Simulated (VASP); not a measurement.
# B16P15 (a cell with a defect): single point with r2SCAN

B16P15 (a cell with a defect):

```
B P
1.0
    -4.54810    4.54810   -4.54810
     4.54810    4.54810    4.54810
     4.54810   -4.54810   -4.54810
B P
16 15
Cartesian
  -0.0047 0.0017 -0.0107
  4.6572 -2.3803 -2.3928
  4.6571 0.1200 0.1074
  4.5433 2.2859 2.2734
  2.2751 -2.2623 -4.5546
  2.1564 0.1203 -2.3932
  2.2751 2.2817 -0.0107
  2.2708 4.5498 2.2735
  -0.0090 0.0060 -4.5590
  -0.0090 2.2859 -2.2790
  -0.0090 4.5498 -0.0065
  4.5391 2.2816 -2.2748
  -2.3913 2.1673 -4.4405
  -2.2729 4.5499 -2.2790
  2.2708 2.2859 -4.5588
  2.2752 4.5542 -2.2747
  3.3897 -3.3999 -3.4123
  3.4247 1.1395 -3.4125
  3.3897 1.1394 1.1270
  3.4070 3.4179 3.4054
  1.1373 -1.1478 -3.4125
  1.1374 1.1396 -1.1252
  1.1287 3.4353 1.1358
  5.6767 1.1393 -1.1602
  -1.1235 1.1481 -3.4211
  -1.1411 3.4178 -1.1427
  3.4071 3.4179 -1.1428
  -3.4106 3.4354 -3.4211
  1.1287 1.1482 -5.6734
  1.1287 3.4005 -3.4212
  1.1374 5.6962 -1.1602
```

| Item | Value |
| --- | --- |
| Program | VASP 6.6.1 |
| Task | single point |
| Functional | r2SCAN |
| Potentials or basis | VASP PAW PBE potentials, release 64 (B, P) |
| Cutoff | 460 eV |
| k mesh | 1 × 1 × 1, shifted |
| Occupations | fermi-dirac, width 0.01 eV |
| Spin | no spin polarisation |

```json
{"Largest force": "0.054 eV/Å"}
```

Forces in eV/Å, atoms in the order of the input:
```
B    0.008  0.002  0.000
B    0.031 -0.032 -0.031
B    0.034  0.029  0.030
B    0.009  0.000 -0.002
B   -0.002  0.000  0.010
B   -0.026  0.030 -0.031
B   -0.001 -0.010  0.001
B   -0.009  0.002 -0.002
B    0.001  0.010  0.003
B    0.000 -0.001 -0.009
B    0.001  0.002  0.010
B    0.000 -0.008  0.000
B   -0.030 -0.028  0.032
B   -0.002  0.002 -0.009
B   -0.009 -0.001  0.002
B   -0.003  0.010 -0.002
P    0.031  0.008  0.008
P   -0.032 -0.010  0.009
P    0.029 -0.009 -0.006
P    0.000  0.000 -0.001
P    0.009  0.025  0.009
P    0.008 -0.009 -0.026
P   -0.008 -0.027  0.007
P   -0.007 -0.008  0.027
P   -0.032  0.006 -0.007
P    0.000  0.001 -0.002
P    0.000  0.000 -0.001
P    0.008 -0.028 -0.008
P   -0.009  0.006 -0.030
P   -0.009  0.030 -0.008
P    0.008  0.008  0.028
```

Levels at points of the mesh, in eV from the Fermi level:
| k point | band 59 | band 60 | band 61 | band 62 | band 63 | band 64 |
| --- | --- | --- | --- | --- | --- | --- |
| (0.25, 0.25, 0.25) | -0.64 | -0.64 | -0.30 | 2.10 | 2.10 | 2.10 |

It took 3.4 min on 1 thread of Intel(R) Xeon(R) Processor (Emerald Rapids) (shared host), peak memory 0.45 GiB.

Caveat: the k points lie up to 0.98 Å⁻¹ apart, too coarse for converged energies, forces and pressures; the cell carries a net charge on a neutralising background, which shifts energy and pressure; the cell is charged against a uniform background, so pressure and absolute levels hang on convention; the PAW data sets were made with another functional, which shifts forces and pressure a little.
